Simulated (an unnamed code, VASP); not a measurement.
# TiN: VASP beside the unnamed code

Contents of INCAR:

```
  PREC = Accurate
  ENCUT = 600
  EDIFF = 1E-6
  ISMEAR = -1
  SIGMA = 0.15
  LREAL = False
  LASPH = True
  NELM = 80
  ALGO = Normal
  ISIF = 3
  LWAVE = False
  LCHARG = False
  IBRION = 2
  NSW = 80
  EDIFFG = -0.001
```

File KPOINTS:

```
regular mesh
0
Gamma
  18 18 18
```

The input POSCAR:

```
TiN
1.0
    0.0000000000      2.0858858464      2.0858858464
    2.0858858464      0.0000000000      2.0858858464
    2.0858858464      2.0858858464      0.0000000000
Ti N
1 1
Direct
    0.0000000000      0.0000000000      0.0000000000
    0.5000000000      0.5000000000      0.5000000000
```

Input for the unnamed code:

```yaml
crystal:
  lattice:
    - [0.0, 2.0858858464, 2.0858858464]
    - [2.0858858464, 0.0, 2.0858858464]
    - [2.0858858464, 2.0858858464, 0.0]
  atoms:
    - { symbol: Ti, position: [0.0, 0.0, 0.0] }
    - { symbol: "N", position: [0.5, 0.5, 0.5] }
basis:
  ecutwfc: 420
kpoints:
  mp_grid: { grid: [18, 18, 18] }
hamiltonian:
  xc: lda
  pseudopotentials: { kind: paw, paw: { folder: soft_1 } }
scf:
  occupations: { method: fermi_dirac, width: 0.15 }
output:
  forces: true
  stress: true
  eigenvalues: true
relax:
  adjacent_minimum: "off"
  f_tol: 0.001
  max_steps: 60
  cell: { stress_tol: 0.01 }
```

Alike in both runs: task relaxation of cell and atoms; functional LDA; k mesh 18 × 18 × 18; occupations fermi-dirac, width 0.15 eV; no spin polarisation.

|  | VASP | unnamed code |
| --- | --- | --- |
| version | VASP 6.6.1 | unnamed code |
| potentials or method | VASP PAW LDA potentials, release 64 (Ti_sv, N), cutoff 600 eV | scalar-relativistic, plane waves, PAW |
| valence electrons in the cell | 17 | 17 |

The unnamed code gave:

```
gap on the k mesh at the Fermi level, each at its own relaxed structure (eV) : none
relaxed volume (Å³/atom)                                                     : 9.09
relaxed cell length with the largest relative difference (Å)                 : 2.951
```

Question: Estimate VASP's values.

Answer: gap on the k mesh at the Fermi level, each at its own relaxed structure (eV): none; relaxed volume (Å³/atom): 9.11; relaxed cell length with the largest relative difference (Å): 2.954.

LDA's correlation is that of Perdew and Zunger in VASP and of Perdew and Wang (1992) in the unnamed code. A gap of «none» marks a metal or a gap that the smearing closes.

How long it took:

|  | VASP | unnamed code |
| --- | --- | --- |
| wall time | not given | 2.8 s |
| run on | 1 core | 4 threads |
| processor | Intel Xeon Platinum 8559C (Emerald Rapids) | Intel Xeon 6975P-C (Granite Rapids) |
| launch command | `mpirun -np 1 vasp_std > vasp.out` | `dft run input.yaml --threads 4 --pin off --max-ram 10240MiB --backend cpu --events-out ev --progress --plain --runs-dir out` |

Each run was timed once on a shared host, so it is rough. The unnamed code's time covers its whole relaxation, of 4 steps. The unnamed code was a development build.
